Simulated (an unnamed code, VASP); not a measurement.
GaN: VASP beside the unnamed code

File INCAR:

```
SYSTEM = GaN
ALGO = Normal
EDIFF = 1E-7
ENCUT = 520
GGA = PE
ISIF = 2
ISMEAR = -1
LASPH = .TRUE.
LCHARG = .FALSE.
LREAL = .FALSE.
LWAVE = .FALSE.
NBANDS = 26
NELM = 100
PREC = Accurate
SIGMA = 0.02
```

The input KPOINTS:

```
k-points
0
G
  12 12 6
  0 0 0
```

POSCAR

```
GaN
1.0
    3.3000348257      0.0000000000      0.0000000000
   -1.6500174128      2.8579139924      0.0000000000
    0.0000000000      0.0000000000      4.7558746756
Ga N
2 2
Direct
    0.3333333333      0.6666666667      0.2500000000
    0.6666666667      0.3333333333      0.7500000000
    0.6666666667      0.3333333333      0.2500000000
    0.3333333333      0.6666666667      0.7500000000
```

Input for the unnamed code:

```yaml
crystal:
  lattice:
    - [3.3000348257, 0.0, 0.0]
    - [-1.6500174128, 2.8579139924, 0.0]
    - [0.0, 0.0, 4.7558746756]
  atoms:
    - { symbol: Ga, position: [0.3333333333, 0.6666666667, 0.25] }
    - { symbol: Ga, position: [0.6666666667, 0.3333333333, 0.75] }
    - { symbol: "N", position: [0.6666666667, 0.3333333333, 0.25] }
    - { symbol: "N", position: [0.3333333333, 0.6666666667, 0.75] }
kpoints:
  mp_grid: { grid: [12, 12, 6] }
  band_path:
    path:
      - [[0.0, 0.0, 0.0], [0.5, 3.855105133744e-17, 0.0], [0.3333333333333, 0.3333333333333, 0.0], [0.0, 0.0, 0.0], [0.0, 0.0, 0.5], [0.5, 3.855105133744e-17, 0.5], [0.3333333333333, 0.3333333333333, 0.5], [0.0, 0.0, 0.5]]
      - [[0.5, 3.855105133744e-17, 0.5], [0.5, 3.855105133744e-17, 0.0]]
      - [[0.3333333333333, 0.3333333333333, 0.5], [0.3333333333333, 0.3333333333333, 0.0]]
    npoints: 10
hamiltonian:
  xc: pbe
scf:
  occupations: { method: fermi_dirac, width: 0.02 }
  n_extra_bands: 5
output:
  forces: true
  stress: true
  eigenvalues: true
```

Alike in both runs: task single point; functional PBE; k mesh 12 × 12 × 6; occupations fermi-dirac, width 0.02 eV; no spin polarisation.

|  | VASP | unnamed code |
| --- | --- | --- |
| version | VASP 6.6.1 | unnamed code |
| potentials or method | VASP PAW PBE potentials, release 64 (Ga_d, N) | plane waves, PAW |
| plane-wave cutoff (eV) | 520 | 420 |
| valence electrons in the cell | 36 | 36 |

The unnamed code gave:

```
gap on the k mesh at the Fermi level (eV)                     : 1.46
pressure (GPa)                                                : 6.3
traceless stress, the component that is largest in VASP (GPa) : -1.46
```

Task: Which values does VASP return?

Result: gap on the k mesh at the Fermi level (eV): 1.46; pressure (GPa): 6.4; traceless stress, the component that is largest in VASP (GPa): -1.26.

With one functional, cell and mesh, what is left measures potentials, basis and numerics.

Cost of the runs:

|  | VASP | unnamed code |
| --- | --- | --- |
| wall time | not given | 5.9 s |
| run on | 1 core | 2 threads |
| processor | Intel Xeon Platinum 8375C (Ice Lake) | Arm Neoverse N1 |
| launch command | `mpirun -np 1 vasp_std > vasp.out` | `dft run input.yaml --threads 2 --pin off --max-ram 2211MiB --backend cpu --events-out ev --progress --plain --runs-dir out` |

Each time is that of a single run on a host shared with other jobs, which can slow it. A run may also have computed things that aren't shown. The unnamed code was a development build.
